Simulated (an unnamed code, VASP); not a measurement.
## One calculation of Se, two programs

Contents of INCAR:

```
SYSTEM = Se
PREC = Accurate
ENCUT = 400
EDIFF = 1E-8
ISMEAR = -1
SIGMA = 0.03
LREAL = .FALSE.
LASPH = .TRUE.
NELM = 120
ALGO = Normal
ISIF = 2
LWAVE = .FALSE.
LCHARG = .FALSE.
GGA = PE
LEFG = .TRUE.
NBANDS = 16
GGA_COMPAT = .FALSE.
```

KPOINTS

```
regular mesh
0
G
  6 6 5
  0 0 0
```

Contents of POSCAR:

```
Se
1.0
    4.2352139504      0.0000000000      0.0000000000
   -2.1176069753      3.6678028716      0.0000000000
    0.0000000000      0.0000000000      4.9536000000
Se
3
Direct
    0.2254000000      0.0000000000      0.3333333333
    0.0000000000      0.2254000000      0.6666666667
    0.7746000000      0.7746000000      0.0000000000
```

Input for the unnamed code:

```yaml
crystal:
  lattice:
    - [4.2352139504, 0.0, 0.0]
    - [-2.1176069753, 3.6678028716, 0.0]
    - [0.0, 0.0, 4.9536]
  atoms:
    - { symbol: Se, position: [0.2254, 0.0, 0.3333333333] }
    - { symbol: Se, position: [0.0, 0.2254, 0.6666666667] }
    - { symbol: Se, position: [0.7746, 0.7746, 0.0] }
kpoints:
  mp_grid: { grid: [6, 6, 5] }
scf:
  occupations: { method: fermi_dirac, width: 0.03 }
hamiltonian:
  xc: pbe
  pseudopotentials: { kind: all_electron, datasets: crystal }
output:
  forces: true
  stress: true
  eigenvalues: true
  efg: { contact_densities: true }
```

Change from the starting cell: equal xx and yy strain of -3 %.

Alike in both runs: task electric field gradients; functional PBE; k mesh 6 × 6 × 5; occupations fermi-dirac, width 0.03 eV; no spin polarisation.

|  | VASP | unnamed code |
| --- | --- | --- |
| version | VASP 6.6.1 | unnamed code |
| potentials or method | VASP PAW PBE potentials, release 64 (Se), cutoff 400 eV | all-electron PAW with datasets made for the crystal, scalar-relativistic |

|  | VASP | unnamed code | unnamed code less VASP |
| --- | --- | --- | --- |
| gap on the k mesh at the Fermi level (eV) | 1.32 | 1.33 | +0.016 |
| pressure (GPa) | 6.4 | 6.2 | -0.16 |
| traceless stress, the component that is largest in VASP (GPa) | 2.00 | 1.92 | -0.084 |
| rms of the force components (eV/Å) | 0.603 | 0.574 | -0.0282 |
| size of Vzz on the site where it differs most (V/Å²) | 481.4 | 503.0 | +21.62 |

Atom by atom the forces differ by 0.028 eV/Å (rms over components). The unnamed code ran all-electron here, and VASP with PAW potentials.

Run times:

|  | unnamed code | VASP |
| --- | --- | --- |
| wall time | 6.4 s | not given |
| run on | 1 thread | 1 core |
| processor | Intel Xeon Platinum 8375C (Ice Lake) | Intel Xeon 6975P-C (Granite Rapids) |
| launch command | `dft run input.yaml --threads 1 --pin off --max-ram 4096MiB --backend cpu --events-out ev --progress --plain --runs-dir out` | `mpirun -np 1 vasp_std > vasp.out` |

Each time is that of a single run on a host shared with other jobs, which can slow it. A run may also have computed things that aren't shown. The unnamed code was a development build. These times show the scale of the cost.
